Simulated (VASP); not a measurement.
A run of VASP 6.6.1:

File INCAR:

```
  PREC = Accurate
  ENCUT = 400
  EDIFF = 1E-6
  ISMEAR = -1
  SIGMA = 0.1
  LREAL = False
  LASPH = True
  NELM = 200
  ALGO = Normal
  ISIF = 2
  LWAVE = False
  LCHARG = True
  LMAXMIX = 4
  LDAU = True
  LDAUTYPE = 2
  LDAUL = 2
  LDAUU = 4
  LDAUJ = 0
  LDAUPRINT = 1
  LDIPOL = True
  IDIPOL = 3
  DIPOL = 0.5 0.5 0.500
  GGA = PE
  LELF = True
  LVHAR = True
  LVACPOTAV = True
  NBANDS = 12
  GGA_COMPAT = False
  NELMDL = -8
```

KPOINTS

```
regular mesh
0
Gamma
  14 9 1
```

File POSCAR:

```
Au
1.0
    2.8603247244      0.0000000000      0.0000000000
    0.0000000000      4.6708907156      0.0000000000
    0.0000000000      0.0000000000     16.0000000000
Au
1
Direct
    0.0000000000      0.0000000000      0.5000000000
```

Potentials or basis: VASP PAW PBE potentials, release 64 (Au).

The run is started by

```bash
$ cat potpaw_PBE.64/Au/POTCAR > POTCAR
$ mpirun -np 1 vasp_std > vasp.out
```

Hardware: 1 thread of Intel Xeon 8481C, with other jobs on the host.

Question: Estimate the wall time of this run.

Answer: Run time: 70 s on 1 thread of Intel Xeon 8481C, with other jobs on the host, peak memory 0.26 GiB. Counts: scf iterations 21, k points 40.
